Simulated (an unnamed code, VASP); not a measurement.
## Cu: VASP beside the unnamed code

The input INCAR:

```
SYSTEM = Cu
  PREC = Accurate
  ENCUT = 820
  EDIFF = 1E-6
  ISMEAR = 0
  SIGMA = 0.15
  LREAL = .False.
  LASPH = .True.
  NELM = 120
  ALGO = Normal
  ISIF = 2
  LWAVE = .False.
  LCHARG = .False.
  GGA = CA
  NBANDS = 16
  GGA_COMPAT = .False.
```

The input KPOINTS:

```
Automatic mesh
0
Gamma
  24 24 24
  0 0 0
```

Contents of POSCAR:

```
Cu
1.0
   -1.4410536591      1.4410536591      1.2368563556
    1.4410536591     -1.4410536591      1.2368563556
    1.4410536591      1.4410536591     -1.2368563556
Cu
1
Direct
    0.0000000000      0.0000000000      0.0000000000
```

Input for the unnamed code:

```yaml
crystal:
  lattice:
    - [-1.4410536591, 1.4410536591, 1.2368563556]
    - [1.4410536591, -1.4410536591, 1.2368563556]
    - [1.4410536591, 1.4410536591, -1.2368563556]
  atoms:
    - { symbol: Cu, position: [0.0, 0.0, 0.0] }
basis:
  ecutwfc: 520.0
kpoints:
  mp_grid: { grid: [24, 24, 24] }
hamiltonian:
  xc: lda
  pseudopotentials: { kind: paw, paw: { folder: soft_1 } }
scf:
  occupations: { method: gaussian, width: 0.15 }
output:
  forces: true
  stress: true
  eigenvalues: true
```

Alike in both runs: task single point; functional LDA; k mesh 24 × 24 × 24; occupations gaussian, width 0.15 eV; no spin polarisation.

|  | VASP | unnamed code |
| --- | --- | --- |
| version | VASP 6.6.1 | unnamed code |
| potentials or method | VASP PAW LDA potentials, release 64 (Cu_sv_GW) | scalar-relativistic, plane waves, PAW |
| plane-wave cutoff (eV) | 820 | 520 |
| valence electrons in the cell | 19 | 19 |

|  | VASP | unnamed code | unnamed code less VASP |
| --- | --- | --- | --- |
| gap on the k mesh at the Fermi level (eV) | none | none | - |
| pressure (GPa) | 13.6 | 14.3 | +0.69 |
| traceless stress, the component that is largest in VASP (GPa) | 4.47 | 4.39 | -0.080 |

The unnamed code warns that its potentials were made for another functional, while VASP's fit it. LDA's correlation is that of Perdew and Zunger in VASP and of Perdew and Wang (1992) in the unnamed code. A gap of «none» marks a metal or a gap that the smearing closes.

Cost of the runs:

|  | VASP | unnamed code |
| --- | --- | --- |
| wall time | not given | 4 s |
| run on | 1 core | 1 thread |
| processor | Intel Xeon 6975P-C (Granite Rapids) | AMD EPYC 9R45 (Zen 5) |
| launch command | `mpirun -np 1 vasp_std > vasp.out` | `dft run input.yaml --threads 1 --pin off --max-ram 2048MiB --backend cpu --events-out ev --progress --plain --runs-dir out` |

Each time is that of a single run on a host shared with other jobs, which can slow it. A run may also have computed things that aren't shown. The unnamed code was a development build. These times show the scale of the cost.
